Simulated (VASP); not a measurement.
# Li4ScIn2 in VASP: a series of runs, part 2 of 2

VASP 6.6.1. The steps go on from the part before.

## 4. Single point, PBEsol

INCAR reads:

```
PREC = Accurate
ENCUT = 520
EDIFF = 1E-6
ISMEAR = -4
SIGMA = 0.1
LREAL = F
LASPH = T
NELM = 100
ALGO = Normal
ISIF = 2
LWAVE = F
LCHARG = T
GGA = PS
LELF = T
LVHAR = T
NBANDS = 34
```

KPOINTS reads:

```
Automatic mesh
0
Gamma
  6 6 6
```

POSCAR reads:

```
Li4ScIn2
1.0
    4.7911126051      0.0000000000      0.0000000000
   -2.3955563025      4.1492252284     -0.0000001042
   -2.3955563025      1.3830752455      6.7477392045
In Sc Li
2 1 4
Direct
    0.4099826510      0.5900173490      0.2299479531
    0.2677351740      0.7322648260      0.8032055221
    0.1263256741      0.8736743259      0.3789770222
    0.8443628840      0.1556371160      0.5330886519
    0.6969610253      0.3030389747      0.0908830760
    0.9764156759      0.0235843241      0.9292470276
    0.5503169157      0.4496830843      0.6509507470
```

Potentials or basis: VASP PAW PBE potentials, release 64 (In_d, Sc_sv, Li_sv).

Command:

```sh
cat potpaw_PBE.64/In_d/POTCAR potpaw_PBE.64/Sc_sv/POTCAR potpaw_PBE.64/Li_sv/POTCAR > POTCAR
mpirun -np 1 vasp_std > vasp.out
```

OUTCAR:

```text
PREC = Accurate
   ENCUT = 520
   EDIFF = 1E-6
   ISMEAR = -4
   LREAL = F
   LASPH = T
   NELM = 100
   ISIF = 2
   GGA = PS

 ion  position               nearest neighbor table
   1  0.410  0.590  0.230-   7 2.84   2 2.88   5 2.92   5 2.92   5 2.92   3 2.94   3 2.94   3 2.94

   2  0.268  0.732  0.803-   3 2.86   1 2.88   6 2.89   6 2.89   6 2.89   7 2.95   7 2.95   7 2.95
                             4 3.31   4 3.31   4 3.31
   3  0.126  0.874  0.379-   2 2.86   1 2.94   1 2.94   1 2.94   4 2.96   4 2.96   4 2.96
   4  0.844  0.156  0.533-   3 2.96   3 2.96   3 2.96   2 3.31   2 3.31   2 3.31
   5  0.697  0.303  0.091-   1 2.92   1 2.92   1 2.92
   6  0.976  0.024  0.929-   2 2.89   2 2.89   2 2.89
   7  0.550  0.450  0.651-   1 2.84   2 2.95   2 2.95   2 2.95

  LATTYP: Found a trigonal (rhomboedric) cell.
 ALAT       =     7.2927067339
 COS(alpha) =     0.7841931320

  Lattice vectors:

 A1 = (   0.0000000000,  -2.7661499829,   6.7477393087)
 A2 = (   2.3955563026,   1.3830752455,   6.7477392045)
 A3 = (  -2.3955563025,   1.3830752455,   6.7477392045)
[... 190 lines left out ...]
 cond. band min:       4.2150713925   @ k =   0.1667  -0.3333   0.1667
 fundamental gap:     -0.0822075794
 Fermi energy:         4.1950570046

 k-point     1 :       0.0000    0.0000    0.0000
  band No.  band energies     occupation
      1     -45.5073      2.00000
      2     -41.5676      2.00000
      3     -41.4172      2.00000
      4     -41.2713      2.00000
      5     -41.1110      2.00000
      6     -24.2825      2.00000
[... 877 lines left out ...]
     33       8.3114      0.00000
     34       8.8723      0.00000

 [... further k-points ...]

------------------------ aborting loop because EDIFF is reached ----------------------------------------

  FORCE on cell =-STRESS in cart. coord.  units (eV):
  Direction    XX          YY          ZZ          XY          YZ          ZX
  --------------------------------------------------------------------------------------
  -------------------------------------------------------------------------------------
  Total       -0.0413655     -0.0413655     -0.0982875     -0.0000000     -0.0000000     -0.0000000
  in kB       -0.4940682     -0.4940682     -1.1739437     -0.0000000     -0.0000000     -0.0000000
  external PRESSURE =      -0.7206934 kB  Pullay stress =       0.0000000 kB

 VOLUME and BASIS-vectors are now :
 -----------------------------------------------------------------------------
  energy-cutoff  :      520.00
  volume of cell :      134.14
      direct lattice vectors                 reciprocal lattice vectors
     4.791112605  0.000000000  0.000000000     0.208719786  0.120504426  0.049399258
    -2.395556303  4.149225228 -0.000000104     0.000000000  0.241008849 -0.049399267
    -2.395556303  1.383075245  6.747739205     0.000000000  0.000000004  0.148197784

 POSITION                                       TOTAL-FORCE (eV/Angst)
 -----------------------------------------------------------------------------------
     -0.00000      2.76615      1.55163         0.000000      0.000000      0.009908
     -2.39556      4.14923      5.41982        -0.000000     -0.000000     -0.007698
     -2.39556      4.14923      2.55724         0.000000      0.000000      0.005580
      2.39556      1.38308      3.59714        -0.000000     -0.000000     -0.000610
      2.39556      1.38308      0.61326        -0.000000     -0.000000     -0.000816
      2.39556      1.38308      6.27032        -0.000000     -0.000000     -0.001008
      0.00000      2.76615      4.39245        -0.000000     -0.000000     -0.005355
 -----------------------------------------------------------------------------------
    total drift:                                0.000016     -0.000010      0.000534

  FREE ENERGIE OF THE ION-ELECTRON SYSTEM (eV)
  ---------------------------------------------------
  free  energy   TOTEN  =       -22.1701276093 eV

  energy  without entropy=      -22.1701276093  energy(sigma->0) =      -22.17012761
```

stdout:

```text
POSCAR found type information on POSCAR InScLi
 POSCAR found :  3 types and       7 ions
 scaLAPACK will be used
 -----------------------------------------------------------------------------
|                                                                             |
[... 23 lines left out ...]
|     occupations, so forces and stress will be inaccurate. We suggest        |
|     using a different smearing scheme ISMEAR = 1 or 2 for metals in         |
|     relaxations.                                                            |
|                                                                             |
 -----------------------------------------------------------------------------
```

It used 150 s of CPU time on 1 thread of Intel Xeon 8481C (shared host).

What came out:

* Free energy: -22.1701 eV
* Largest force: 0.010 eV/Å
* Band gap on the k mesh: zero (an odd number of electrons rules out a gap without spin polarisation)

Forces in eV/Å, atoms in the order of the input:
```
In   0.000  0.000  0.010
In   0.000  0.000 -0.008
Sc   0.000  0.000  0.006
Li   0.000  0.000 -0.001
Li   0.000  0.000 -0.001
Li   0.000  0.000 -0.001
Li   0.000  0.000 -0.005
```

Caveat: the cutoff is under 1.25 times the usual one of these potentials, so pressure, stress and relaxed cells hold a basis-set (Pulay) error; the PAW data sets were made with another functional, which shifts forces and pressure a little; spin-orbit coupling is left out, which moves the levels of the heavy elements; tetrahedron occupations give inexact forces and stress in metals.

## 5. Single point, PBEsol

INCAR reads:

```
SYSTEM = Li4ScIn2
ALGO = Normal
EDIFF = 1E-6
ENCUT = 520
GGA = PS
ISIF = 2
ISMEAR = -1
ISYM = 0
LASPH = .True.
LCHARG = .False.
LREAL = .False.
LWAVE = .False.
NBANDS = 34
NELM = 100
PREC = Accurate
SIGMA = 0.0657
```

KPOINTS reads:

```
Automatic mesh
0
Gamma
  5 5 5
  0.5 0.5 0.5
```

POSCAR reads:

```
Li4ScIn2
1.0
    4.7856709056      0.0038351239     -0.0095364873
   -2.3895141379      4.1464301408      0.0095363831
   -2.4047846833      1.3884032538      6.7567866811
In Sc Li
2 1 4
Direct
    0.4094016628      0.5905983372      0.2295241183
    0.2685117919      0.7314882081      0.8029368460
    0.1259436217      0.8740563783      0.3786194839
    0.8439465052      0.1560534948      0.5334230741
    0.6966237405      0.3033762595      0.0914839246
    0.9767924378      0.0232075622      0.9302689077
    0.5508802402      0.4491197598      0.6500436454
```

Command:

```sh
cat potpaw_PBE.64/In_d/POTCAR potpaw_PBE.64/Sc_sv/POTCAR potpaw_PBE.64/Li_sv/POTCAR > POTCAR
mpirun -np 1 vasp_std > vasp.out
```

It took 8 min on 1 thread of Intel Xeon 8481C, shared host; peak memory 0.43 GiB.

It converged, with:

| Quantity | Value |
| --- | --- |
| Free energy | -22.2615 eV |
| Largest force | 0.007 eV/Å |
| Band gap on the k mesh | zero (an odd number of electrons rules out a gap without spin polarisation) |

Forces on the atoms (eV/Å):
```
In  -0.001  0.000  0.007
In   0.000  0.000  0.003
Sc   0.000  0.000  0.000
Li   0.000  0.000 -0.004
Li   0.000  0.000 -0.005
Li   0.001  0.000 -0.006
Li   0.000  0.000  0.005
```

Levels at points of the mesh, in eV from the Fermi level:
| k point | band 22 | band 23 | band 24 | band 25 | band 26 | band 27 | band 28 | band 29 |
| --- | --- | --- | --- | --- | --- | --- | --- | --- |
| (0.50, 0.50, 0.50) | -2.22 | -1.05 | -1.01 | -0.02 | 0.06 | 0.82 | 1.30 | 1.43 |

Caveat: the cutoff is under 1.25 times the usual one of these potentials, so pressure, stress and relaxed cells hold a basis-set (Pulay) error; the PAW data sets were made with another functional, which shifts forces and pressure a little; spin-orbit coupling is left out, which moves the levels of the heavy elements.

## 6. Overview

```tsv
cell	k mesh	smearing	gap on the mesh (eV)	largest force (eV/Å)
a = 4.786, b = 4.786, c = 7.298 Å, angles 70.9, 109.1, 120.0°, 7 atoms, atomic positions A	5 × 5 × 5	fermi-dirac 0.0657 eV	none	-
a = 4.791, b = 4.791, c = 7.293 Å, angles 70.8, 109.2, 120.0°, 7 atoms, atomic positions B	6 × 6 × 6	tetrahedron	none	0.01
a = 4.786, b = 4.786, c = 7.305 Å, angles 70.7, 109.3, 119.9°, 7 atoms, atomic positions C	5 × 5 × 5, shifted	fermi-dirac 0.0657 eV	none	0.01
```

Alike in all rows: task single point; level PBEsol; potentials or basis VASP PAW PBE potentials, release 64 (In_d, Sc_sv, Li_sv); no spin polarisation; cutoff (eV) 520.

Caveats: the cutoff is under 1.25 times the usual one of these potentials, so pressure, stress and relaxed cells hold a basis-set (Pulay) error; the PAW data sets were made with another functional, which shifts forces and pressure a little; spin-orbit coupling is left out, which moves the levels of the heavy elements; tetrahedron occupations give inexact forces and stress in metals (at least some runs).

Total energies depend on the potentials used, so only differences within one code and one set of settings carry meaning.

The gap in the log of VASP goes by the Fermi energy; the results here count the filled bands.